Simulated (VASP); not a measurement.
Write the native input for VASP 6.6.1 that does the following.

```yaml
Task: single point
Functional: PBEsol
Potentials_or_basis: VASP PAW PBE potentials, release 64 (Ru_pv, Br)
Cutoff: 500 eV
k_mesh: 11 × 11 × 11
Occupations: fermi-dirac, width 0.0213 eV
Spin: non-collinear spin, zero start, spin-orbit coupling
Starting_moments: "[[0.0, 0.0, 0.0], [0.0, 0.0, 0.0]] μB"
Dipole_correction: no
Further_INCAR_settings: ALGO = Normal; EDIFF = 1e-06; NBANDS = 33
```

The structure of RuBr lies in POSCAR:

```
RuBr
1.0
    0.0000000000      2.7286860000      2.7286860000
    2.7286860000      0.0000000000      2.7286860000
    2.7286860000      2.7286860000      0.0000000000
Ru Br
1 1
Direct
    0.0000000000      0.0000000000      0.0000000000
    0.5000000000      0.5000000000      0.5000000000
```

The input as run:

INCAR

```
SYSTEM = RuBr
PREC = Accurate
ENCUT = 500
EDIFF = 1E-6
ISMEAR = -1
SIGMA = 0.0213
LREAL = .FALSE.
LASPH = .TRUE.
NELM = 200
ALGO = Normal
ISIF = 2
LWAVE = .FALSE.
LCHARG = .FALSE.
MAGMOM = 0 0 0 0 0 0
LORBIT = 11
LSORBIT = .TRUE.
GGA_COMPAT = .FALSE.
LORBMOM = .TRUE.
LMAXMIX = 4
GGA = PS
NBANDS = 33
```

KPOINTS

```
regular mesh
0
G
  11 11 11
  0 0 0
```

Potentials or basis: VASP PAW PBE potentials, release 64 (Ru_pv, Br).

The run is started by

```console
$ cat potpaw_PBE.64/Ru_pv/POTCAR potpaw_PBE.64/Br/POTCAR > POTCAR
$ mpirun -np 1 vasp_ncl > vasp.out
```

Results of the run:

```json
{
 "Pressure": "-12.3 GPa",
 "Net moment": "0.00 μB per cell",
 "Valence electrons inside the program's atomic spheres": "Ru 12.43; Br 4.76"
}
```

Caveat: the cell stands under tension; the PAW data sets were made with another functional, which shifts forces and pressure a little.

It took 120 s on 1 thread of Intel Xeon 8481C, on a shared host, peak memory 0.31 GiB.
